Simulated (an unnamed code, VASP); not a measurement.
## One calculation of SiC, two programs

INCAR

```
SYSTEM = SiC
PREC = Accurate
ENCUT = 600
EDIFF = 1E-6
ISMEAR = 0
SIGMA = 0.05
LREAL = .False.
LASPH = .True.
NELM = 120
ALGO = Normal
ISIF = 2
LWAVE = .False.
LCHARG = .False.
GGA = PE
NBANDS = 11
GGA_COMPAT = .False.
```

The input KPOINTS:

```
Automatic mesh
0
Gamma
  8 8 8
  0 0 0
```

The input POSCAR:

```
SiC
1.0
    0.0000000000      2.1947180381      2.1947180381
    2.1947180381      0.0000000000      2.1947180381
    2.1947180381      2.1947180381      0.0000000000
Si C
1 1
Direct
    0.0000000000      0.0000000000      0.0000000000
    0.2500000000      0.2500000000      0.2500000000
```

Input for the unnamed code:

```yaml
crystal:
  lattice:
    - [0.0, 2.1947180381, 2.1947180381]
    - [2.1947180381, 0.0, 2.1947180381]
    - [2.1947180381, 2.1947180381, 0.0]
  atoms:
    - { symbol: Si, position: [0.0, 0.0, 0.0] }
    - { symbol: C, position: [0.25, 0.25, 0.25] }
basis:
  ecutwfc: 420
  ecutrho_ratio: 4
kpoints:
  mp_grid: { grid: [8, 8, 8] }
hamiltonian:
  xc: pbe
scf:
  occupations: { method: gaussian, width: 0.05 }
output:
  forces: true
  stress: true
  eigenvalues: true
```

Alike in both runs: task single point; functional PBE; k mesh 8 × 8 × 8; occupations gaussian, width 0.05 eV; no spin polarisation.

|  | VASP | unnamed code |
| --- | --- | --- |
| version | VASP 6.6.1 | unnamed code |
| potentials or method | VASP PAW PBE potentials, release 64 (Si, C) | scalar-relativistic, plane waves, PAW |
| plane-wave cutoff (eV) | 600 | 420 |
| valence electrons in the cell | 8 | 8 |

VASP gave:

```
gap on the k mesh at the Fermi level (eV) : 1.38
least direct gap on the mesh (eV)         : 4.52
pressure (GPa)                            : -1.6
```

Task: Which values does the unnamed code return?

Result: gap on the k mesh at the Fermi level (eV): 1.38; least direct gap on the mesh (eV): 4.52; pressure (GPa): -1.4.

With one functional, cell and mesh, what is left measures potentials, basis and numerics.

Run times:

|  | unnamed code | VASP |
| --- | --- | --- |
| wall time | 0.43 s | not given |
| run on | 1 thread | 1 core |
| processor | Intel Xeon 6975P-C (Granite Rapids) | Intel Xeon (Emerald Rapids) |
| launch command | `dft run input.yaml --threads 1 --pin off --max-ram 2560MiB --backend cpu --events-out ev --progress --plain --runs-dir out` | `mpirun -np 1 vasp_std > vasp.out` |

Each run was timed once on a shared host, so it is rough. A time includes anything else that the run computed. The unnamed code was a development build.
